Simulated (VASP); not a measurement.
# SiO2 (Ama2) in VASP: further runs

The runs below take SiO2 through single point, with PBE, BLYP+D3(BJ), PBEsol.

All numbers are computed with VASP 6.6.1; they aren't measurements. Logs are shortened: lines on timing, memory, paths and dates and some standing lists are left out, and cuts for length are marked.

**1. The cell of the first run**

It takes space group Ama2 (No. 40, orthorhombic). The conventional cell has a = 8.277 Å, b = 8.809 Å, c = 4.962 Å, α = 90.00°, β = 90.00°, γ = 90.00°. Si (site symmetry 1) has 4 O at 1.61 Å within 2.1 Å. O (site symmetry 1) has 2 Si at 1.61 Å within 2.1 Å. O (site symmetry 2) has 2 Si at 1.61 Å within 2.1 Å. Within 2.1 Å of O (site symmetry m) lie 2 Si at 1.61 Å.

**2. Single point, PBE**

File INCAR:

```
PREC = Accurate ; ENCUT = 600
EDIFF = 1E-6 ; ISMEAR = -1
SIGMA = 0.05 ; LREAL = False
LASPH = True ; NELM = 120
ALGO = Normal ; ISIF = 2
LWAVE = False ; LCHARG = True
GGA = PE ; LELF = True
LVHAR = True ; NBANDS = 44
GGA_COMPAT = False
```

File KPOINTS:

```
regular mesh
0
Gamma
  1 2 2
```

File POSCAR:

```
SiO2
1.0
    8.2770600300      0.0000000000      0.0000000000
    0.0000000000      4.4043379700      2.4810154021
    0.0000000000     -4.4043379700      2.4810154021
Si O
4 8
Direct
    0.0626709400      0.6597634300      0.3313265200
    0.5626709400      0.3313265200      0.6597634300
    0.4373290600      0.6597634300      0.3313265200
    0.9373290600      0.3313265200      0.6597634300
    0.9566802700      0.9680721200      0.5346744700
    0.5000000000      0.3965832200      0.3965832200
    0.0433197300      0.5346744700      0.9680721200
    0.7500000000      0.4263874800      0.7387680100
    0.4566802700      0.5346744700      0.9680721200
    0.2500000000      0.7387680100      0.4263874800
    0.5433197300      0.9680721200      0.5346744700
    0.0000000000      0.3965832200      0.3965832200
```

Potentials or basis: VASP PAW PBE potentials, release 64 (Si, O).

Run with:

```
> cat potpaw_PBE.64/Si/POTCAR potpaw_PBE.64/O/POTCAR > POTCAR
> mpirun -np 1 vasp_std > vasp.out
```

OUTCAR:

```text
PREC = Accurate
   ENCUT = 600
   EDIFF = 1E-6
   ISMEAR = -1
   LREAL = False
   LASPH = True
   NELM = 120
   ISIF = 2
   GGA = PE

 ion  position               nearest neighbor table
   1  0.063  0.660  0.331-   7 1.61   5 1.61  10 1.61  12 1.61   4 3.07   4 3.08   4 3.08   3 3.10

   2  0.563  0.331  0.660-  11 1.61   9 1.61   8 1.61   6 1.61   3 3.07   3 3.08   3 3.08   4 3.10

   3  0.437  0.660  0.331-   9 1.61  11 1.61  10 1.61   6 1.61   2 3.07   2 3.08   2 3.08   1 3.10

   4  0.937  0.331  0.660-   5 1.61   7 1.61   8 1.61  12 1.61   1 3.07   1 3.08   1 3.08   2 3.10

   5  0.957  0.968  0.535-   4 1.61   1 1.61
   6  0.500  0.397  0.397-   2 1.61   3 1.61
   7  0.043  0.535  0.968-   1 1.61   4 1.61
   8  0.750  0.426  0.739-   2 1.61   4 1.61
   9  0.457  0.535  0.968-   3 1.61   2 1.61
  10  0.250  0.739  0.426-   1 1.61   3 1.61
  11  0.543  0.968  0.535-   2 1.61   3 1.61
  12  0.000  0.397  0.397-   1 1.61   4 1.61

  LATTYP: Found a base centered orthorhombic cell.
 ALAT       =     4.9620308042
 B/A-ratio  =     1.7752158920
 C/A-ratio  =     1.6680791306

  Lattice vectors:

 A1 = (   0.0000000000,   4.4043379700,   2.4810154021)
 A2 = (   0.0000000000,  -4.4043379700,   2.4810154021)
 A3 = (   8.2770600300,   0.0000000000,   0.0000000000)

Analysis of symmetry for initial positions (statically):
=====================================================================
 Subroutine PRICEL returns:
 Original cell was already a primitive cell.

 Routine SETGRP: Setting up the symmetry group for a
 base centered orthorhombic supercell.

 Subroutine GETGRP returns: Found  4 space group operations
 (whereof  2 operations were pure point group operations)
 out of a pool of  8 trial point group operations.

The static configuration has the point symmetry C_2 .
 The point group associated with its full space group is C_2v.

Analysis of symmetry for dynamics (positions and initial velocities):
=====================================================================
 Subroutine PRICEL returns:
 Original cell was already a primitive cell.

 Routine SETGRP: Setting up the symmetry group for a
 base centered orthorhombic supercell.

 Subroutine GETGRP returns: Found  4 space group operations
 (whereof  2 operations were pure point group operations)
 out of a pool of  8 trial point group operations.

The dynamic configuration has the point symmetry C_2 .
 The point group associated with its full space group is C_2v.

 Subroutine INISYM returns: Found  4 space group operations
 (whereof  2 operations are pure point group operations),
 and found     1 'primitive' translations

----------------------------------------------------------------------------------------

                                     Primitive cell

  volume of cell :     180.8907

  direct lattice vectors                    reciprocal lattice vectors
     8.277060030  0.000000000  0.000000000     0.120815845  0.000000000  0.000000000
     0.000000000  4.404337970  2.481015402     0.000000000  0.113524440  0.201530389
     0.000000000 -4.404337970  2.481015402     0.000000000 -0.113524440  0.201530389

  length of vectors
     8.277060030  5.055059879  5.055059879     0.120815845  0.231305634  0.231305634

  position of ions in fractional coordinates (direct lattice)
     0.062670940  0.659763430  0.331326520
     0.562670940  0.331326520  0.659763430
     0.437329060  0.659763430  0.331326520
     0.937329060  0.331326520  0.659763430
     0.956680270  0.968072120  0.534674470
     0.500000000  0.396583220  0.396583220
     0.043319730  0.534674470  0.968072120
     0.750000000  0.426387480  0.738768010
     0.456680270  0.534674470  0.968072120
     0.250000000  0.738768010  0.426387480
     0.543319730  0.968072120  0.534674470
     0.000000000  0.396583220  0.396583220

  ion indices of the primitive-cell ions
   primitive index   ion index
                 1           1
                 2           2
                 3           3
                 4           4
                 5           5
                 6           6
                 7           7
                 8           8
                 9           9
                10          10
                11          11
                12          12

----------------------------------------------------------------------------------------

 KPOINTS: regular mesh

Automatic generation of k-mesh.
 Grid dimensions read from file:
 generate k-points for:    1    2    2

 Generating k-lattice:

  Cartesian coordinates                     Fractional coordinates (reciprocal lattice)
     0.120815845  0.000000000  0.000000000     1.000000000  0.000000000  0.000000000
     0.000000000  0.056762220  0.100765195     0.000000000  0.500000000  0.000000000
     0.000000000 -0.056762220  0.100765195     0.000000000  0.000000000  0.500000000

  Length of vectors
     0.120815845  0.115652817  0.115652817

[... 40 lines left out ...]
   TEBEG  =    0.0;   TEEND  =   0.0 temperature during run
   PSTRESS=    0.0 pullay stress
   NELECT =      64.0000    total number of electrons
   NUPDOWN=      -1.0000    fix difference up-down
   EMIN   =  10.00;   EMAX   =-10.00  energy-range for DOS
   EFERMI =   0.00;   METHOD = LEGACY
   ISMEAR =    -1;   SIGMA  =   0.05  broadening in eV -4-tet -1-fermi 0-gaus
   EFERMI_NEDOS =   21; number of points for ismear=-14 and -15
   IALGO  =     38    algorithm
   IMIX   =      4    mixing-type and parameters
     AMIX     =   0.40;   BMIX     =  1.00
     AMIX_MAG =   1.60;   BMIX_MAG =  1.00
  volume/ion in A,a.u.               =      15.07       101.73
  Fermi-wavevector in a.u.,A,eV,Ry     =   1.157878  2.188072 18.241075  1.340681
  Thomas-Fermi vector in A             =   2.294485
   LORBIT       =      0    0 simple, 1 ext, 2 COOP (PROOUT), +10 PAW based schemes
   GGA     = PE    functional components
   LHFCALC =     F    Hartree Fock is set to
   AEXX    =    0.0000 exact exchange contribution
   IVDW    =     0    specifies the selected vdW correction
   LEPSILON=     F    determine dielectric tensor
   LRPA    =     F    only Hartree local field effects (RPA)
 non-spin polarized calculation
  energy-cutoff  :      600.00
  volume of cell :      180.89
 maximum number of plane-waves:      6057
 NGX is ok and might be reduce to    70
   NGX = 33   NGY = 21   NGZ = 21

 number of electron      64.0000015 magnetization

 Free energy of the ion-electron system (eV)
  ---------------------------------------------------
  ext. energy  EPLUGINS =         0.00000000
  ---------------------------------------------------
  free energy    TOTEN  =       -94.89543624 eV

  energy without entropy =      -94.89543624  energy(sigma->0) =      -94.89543624

 E-fermi :   0.7989     XC(G=0):  -8.1194

 val. band max:       -0.3718805479   @ k =   0.0000   0.0000   0.0000
 cond. band min:       5.4303768976   @ k =   0.0000   0.0000   0.0000
 fundamental gap:      5.8022574454
 Fermi energy:         0.7989069371

 k-point     1 :       0.0000    0.0000    0.0000
  band No.  band energies     occupation
      1     -19.6893      2.00000
      2     -19.2503      2.00000
      3     -18.2707      2.00000
      4     -17.6261      2.00000
      5     -17.6211      2.00000
      6     -17.5834      2.00000
[... 36 lines left out ...]
     43      11.3171      0.00000
     44      11.3492      0.00000

 k-point     2 :       0.0000    0.5000    0.0000
  band No.  band energies     occupation
      1     -19.2526      2.00000
      2     -18.7870      2.00000
      3     -18.7757      2.00000
      4     -18.2323      2.00000
      5     -17.6484      2.00000
      6     -17.6344      2.00000
[... 36 lines left out ...]
     43      10.7278      0.00000
     44      10.8429      0.00000

 k-point     3 :       0.0000    0.5000    0.5000
  band No.  band energies     occupation
      1     -19.2501      2.00000
      2     -18.7822      2.00000
      3     -18.7528      2.00000
      4     -18.2605      2.00000
      5     -17.6635      2.00000
      6     -17.6380      2.00000
[... 36 lines left out ...]
     43      11.3449      0.00000
     44      11.4634      0.00000

------------------------ aborting loop because EDIFF is reached ----------------------------------------

  FORCE on cell =-STRESS in cart. coord.  units (eV):
  Direction    XX          YY          ZZ          XY          YZ          ZX
  --------------------------------------------------------------------------------------
  -------------------------------------------------------------------------------------
  Total        4.8627079      4.7477197      4.9876699      0.0000000      0.0000000      0.0000000
  in kB       43.0697711     42.0513028     44.1765793      0.0000000      0.0000000      0.0000000
  external PRESSURE =      43.0992177 kB  Pullay stress =       0.0000000 kB

 VOLUME and BASIS-vectors are now :
 -----------------------------------------------------------------------------
  energy-cutoff  :      600.00
  volume of cell :      180.89
      direct lattice vectors                 reciprocal lattice vectors
     8.277060030  0.000000000  0.000000000     0.120815845  0.000000000  0.000000000
     0.000000000  4.404337970  2.481015402     0.000000000  0.113524440  0.201530389
     0.000000000 -4.404337970  2.481015402     0.000000000 -0.113524440  0.201530389

 POSITION                                       TOTAL-FORCE (eV/Angst)
 -----------------------------------------------------------------------------------
      0.51873      1.44655      2.45891         0.004460      0.008964     -0.005364
      4.65726     -1.44655      2.45891         0.004460     -0.008964     -0.005364
      3.61980      1.44655      2.45891        -0.004460      0.008964     -0.005364
      7.75833     -1.44655      2.45891        -0.004460     -0.008964     -0.005364
      7.91850      1.90883      3.72834        -0.198129     -0.165577      0.035383
      4.13853      0.00000      1.96786         0.000000      0.000000     -0.279405
      0.35856     -1.90883      3.72834         0.198129      0.165577      0.035383
      6.20780     -1.37583      2.89077         0.000000      0.024825      0.219368
      3.77997     -1.90883      3.72834        -0.198129      0.165577      0.035383
      2.06927      1.37583      2.89077         0.000000     -0.024825      0.219368
      4.49709      1.90883      3.72834         0.198129     -0.165577      0.035383
      0.00000      0.00000      1.96786         0.000000      0.000000     -0.279405
 -----------------------------------------------------------------------------------
    total drift:                                0.000000      0.000000      0.000771

  FREE ENERGIE OF THE ION-ELECTRON SYSTEM (eV)
  ---------------------------------------------------
  free  energy   TOTEN  =       -94.8954362378 eV

  energy  without entropy=      -94.8954362378  energy(sigma->0) =      -94.89543624
```

Run time: 67 s. Hardware: 1 thread of Oxide Virtual Turin-like, shared host; peak memory 0.28 GiB.

What came out:

- Free energy: -94.8954 eV
- Pressure: 4.3 GPa
- Largest force: 0.279 eV/Å
- Band gap on the k mesh: 5.80 eV

Forces on the atoms (eV/Å):
```
Si   0.004  0.009 -0.005
Si   0.004 -0.009 -0.005
Si  -0.004  0.009 -0.005
Si  -0.004 -0.009 -0.005
O   -0.198 -0.166  0.035
O    0.000  0.000 -0.279
O    0.198  0.166  0.035
O    0.000  0.025  0.219
O   -0.198  0.166  0.035
O    0.000 -0.025  0.219
O    0.198 -0.166  0.035
O    0.000  0.000 -0.279
```

Stress tensor (GPa, compression positive):
```
4.31 0.00 0.00
0.00 4.21 0.00
0.00 0.00 4.42
```

Levels at points of the mesh, in eV from the valence-band top:
| k point | band 28 | band 29 | band 30 | band 31 | band 32 | band 33 | band 34 | band 35 | band 36 | band 37 |
| --- | --- | --- | --- | --- | --- | --- | --- | --- | --- | --- |
| (0.00, 0.00, 0.00) | -0.73 | -0.68 | -0.31 | -0.10 | 0.00 | 5.80 | 8.13 | 8.73 | 9.08 | 9.25 |
| (0.00, 0.50, 0.00) | -0.93 | -0.78 | -0.60 | -0.44 | -0.14 | 8.05 | 8.52 | 9.32 | 9.49 | 9.54 |
| (0.00, 0.50, 0.50) | -0.95 | -0.75 | -0.67 | -0.38 | -0.07 | 8.09 | 8.48 | 9.15 | 9.36 | 9.54 |

Caveat: the k points lie up to 0.76 Å⁻¹ apart.

**3. Single point, BLYP+D3(BJ)**

This run uses another cell than the first one, of 14.72 Å³/atom.

File INCAR:

```
  AGGAC = 1.0
  AGGAX = 1.0
  ALDAC = 0.0
  ALDAX = 1.0
  ALGO = Normal
  EDIFF = 1E-6
  ENCUT = 600
  GGA = B5
  GGA_COMPAT = False
  ISIF = 2
  ISMEAR = -1
  IVDW = 12
  LASPH = True
  LCHARG = False
  LREAL = False
  LWAVE = False
  NBANDS = 44
  NELM = 120
  PREC = Accurate
  SIGMA = 0.05
  VDW_A1 = 0.4298
  VDW_A2 = 4.2359
  VDW_S6 = 1.0
  VDW_S8 = 2.6996
```

File KPOINTS:

```
k-points
0
Gamma
  4 6 6
```

File POSCAR:

```
SiO2
1.0
    8.2388629106      0.0000000000      0.0000000000
    0.0000000000      4.3758003412      2.4501329410
    0.0000000000     -4.3758003412      2.4501329410
Si O
4 8
Direct
    0.0628327526      0.6589675424      0.3318520378
    0.5628327526      0.3318520378      0.6589675424
    0.4371672474      0.6589675424      0.3318520378
    0.9371672474      0.3318520378      0.6589675424
    0.9495550901      0.9636919035      0.5430646491
    0.5000000000      0.3777194871      0.3777194871
    0.0504449099      0.5430646491      0.9636919035
    0.7500000000      0.4445609441      0.7508428264
    0.4495550901      0.5430646491      0.9636919035
    0.2500000000      0.7508428264      0.4445609441
    0.5504449099      0.9636919035      0.5430646491
    0.0000000000      0.3777194871      0.3777194871
```

Potentials or basis: VASP PAW PBE potentials, release 64 (Si, O).

Run with:

```
> cat potpaw_PBE.64/Si/POTCAR potpaw_PBE.64/O/POTCAR > POTCAR
> mpirun -np 1 vasp_std > vasp.out
```

Wall time 15 min (1 thread of Oxide Virtual Turin-like, shared host); peak memory 0.45 GiB.

Results (log left out):

| Quantity | Value |
| --- | --- |
| Free energy | -94.1195 eV |
| Pressure | 0.5 GPa |
| Largest force | 0.054 eV/Å |
| Band gap on the k mesh | 5.83 eV |
| Dispersion energy per atom | -0.237 eV |

Forces in eV/Å, atoms in the order of the input:
```
Si   0.006  0.001  0.003
Si   0.006 -0.001  0.003
Si  -0.006  0.001  0.003
Si  -0.006 -0.001  0.003
O   -0.036 -0.031  0.003
O    0.000  0.000 -0.054
O    0.036  0.031  0.003
O    0.000  0.010  0.043
O   -0.036  0.031  0.003
O    0.000 -0.010  0.043
O    0.036 -0.031  0.003
O    0.000  0.000 -0.054
```

Levels at points of the mesh, in eV from the valence-band top:
| k point | band 29 | band 30 | band 31 | band 32 | band 33 | band 34 | band 35 | band 36 |
| --- | --- | --- | --- | --- | --- | --- | --- | --- |
| (0.00, 0.00, 0.00) | -0.55 | -0.37 | -0.14 | 0.00 | 5.83 | 8.13 | 8.88 | 9.17 |
| (0.50, 0.00, 0.00) | -0.42 | -0.42 | -0.07 | -0.07 | 6.71 | 6.71 | 9.20 | 9.20 |
| (0.00, 0.50, 0.00) | -0.68 | -0.51 | -0.36 | -0.16 | 8.04 | 8.68 | 9.48 | 9.53 |
| (0.50, 0.50, 0.00) | -0.52 | -0.38 | -0.32 | -0.32 | 8.39 | 8.65 | 8.94 | 9.24 |
| (0.00, 0.50, 0.50) | -0.60 | -0.57 | -0.27 | -0.07 | 8.08 | 8.61 | 9.32 | 9.36 |
| (0.50, 0.50, 0.50) | -0.44 | -0.44 | -0.22 | -0.22 | 8.45 | 8.45 | 9.00 | 9.00 |

Caveat: the PAW data sets were made with another functional, which shifts forces and pressure a little. A k mesh can miss the band edges.

**4. Single point, PBEsol**

This run uses another cell than the first one, of 15.34 Å³/atom.

File INCAR:

```
SYSTEM = SiO2
PREC = Accurate
ENCUT = 600
EDIFF = 1E-6
ISMEAR = -1
SIGMA = 0.05
LREAL = .FALSE.
LASPH = .TRUE.
NELM = 120
ALGO = Normal
ISIF = 2
LWAVE = .FALSE.
LCHARG = .FALSE.
GGA = PS
NBANDS = 44
GGA_COMPAT = .FALSE.
```

File KPOINTS:

```
Automatic mesh
0
G
  4 6 6
  0 0 0
```

File POSCAR:

```
SiO2
1.0
    8.3285087155      0.0000000000      0.0000000000
    0.0000000000      4.4159386880      2.5027751810
    0.0000000000     -4.4159386880      2.5027751810
Si O
4 8
Direct
    0.0626458477      0.6601217586      0.3308341761
    0.5626458477      0.3308341761      0.6601217586
    0.4373541523      0.6601217586      0.3308341761
    0.9373541523      0.3308341761      0.6601217586
    0.9580956210      0.9685575031      0.5358901438
    0.5000000000      0.3977332353      0.3977332353
    0.0419043790      0.5358901438      0.9685575031
    0.7500000000      0.4222596166      0.7374617596
    0.4580956210      0.5358901438      0.9685575031
    0.2500000000      0.7374617596      0.4222596166
    0.5419043790      0.9685575031      0.5358901438
    0.0000000000      0.3977332353      0.3977332353
```

Run with:

```
> cat potpaw_PBE.64/Si/POTCAR potpaw_PBE.64/O/POTCAR > POTCAR
> mpirun -np 1 vasp_std > vasp.out
```

Run time: 16 min. Hardware: 1 thread of Oxide Virtual Turin-like, shared host; peak memory 0.47 GiB.

Results (log left out):

```
Free energy            : -98.7384 eV
Pressure               : 0.3 GPa
Largest force          : 0.020 eV/Å
Band gap on the k mesh : 5.70 eV
```

Forces in eV/Å, atoms in the order of the input:
```
Si   0.005 -0.001  0.003
Si   0.005  0.001  0.003
Si  -0.005 -0.001  0.003
Si  -0.005  0.001  0.003
O   -0.012 -0.011  0.001
O    0.000  0.000 -0.020
O    0.012  0.011  0.001
O    0.000  0.004  0.012
O   -0.012  0.011  0.001
O    0.000 -0.004  0.012
O    0.012 -0.011  0.001
O    0.000  0.000 -0.020
```

Levels at points of the mesh, in eV from the valence-band top:
| k point | band 30 | band 31 | band 32 | band 33 | band 34 | band 35 |
| --- | --- | --- | --- | --- | --- | --- |
| (0.00, 0.00, 0.00) | -0.33 | -0.10 | 0.00 | 5.70 | 7.92 | 8.69 |
| (0.50, 0.00, 0.00) | -0.43 | -0.11 | -0.11 | 6.55 | 6.55 | 8.98 |
| (0.00, 0.50, 0.00) | -0.61 | -0.45 | -0.13 | 7.88 | 8.45 | 9.22 |
| (0.50, 0.50, 0.00) | -0.51 | -0.36 | -0.32 | 8.18 | 8.41 | 8.69 |
| (0.00, 0.50, 0.50) | -0.68 | -0.41 | -0.06 | 7.90 | 8.44 | 9.09 |
| (0.50, 0.50, 0.50) | -0.55 | -0.29 | -0.29 | 8.26 | 8.26 | 8.77 |

Caveat: the PAW data sets were made with another functional, which shifts forces and pressure a little. A k mesh can miss the band edges.

**5. Overview**

```csv
level,cell,k mesh,gap on the mesh (eV),pressure (GPa),largest force (eV/Å)
PBE,"a = 8.277, b = 5.055, c = 5.055 Å, angles 121.2, 90.0, 90.0°, 12 atoms, atomic positions A",1 × 2 × 2,5.80,4.3,0.28
BLYP+D3(BJ),"a = 8.239, b = 5.015, c = 5.015 Å, angles 121.5, 90.0, 90.0°, 12 atoms, atomic positions B",4 × 6 × 6,5.83,0.5,0.05
PBEsol,"a = 8.329, b = 5.076, c = 5.076 Å, angles 120.9, 90.0, 90.0°, 12 atoms, atomic positions C",4 × 6 × 6,5.70,0.3,0.02
```

Alike in all rows: task single point; potentials or basis VASP PAW PBE potentials, release 64 (Si, O); no spin polarisation; cutoff (eV) 600; smearing fermi-dirac 0.05 eV.

Caveats: some runs use coarse meshes; the PAW data sets were made with another functional, which shifts forces and pressure a little (at least some runs).

Absolute energies hang on the potentials; compare differences alone.
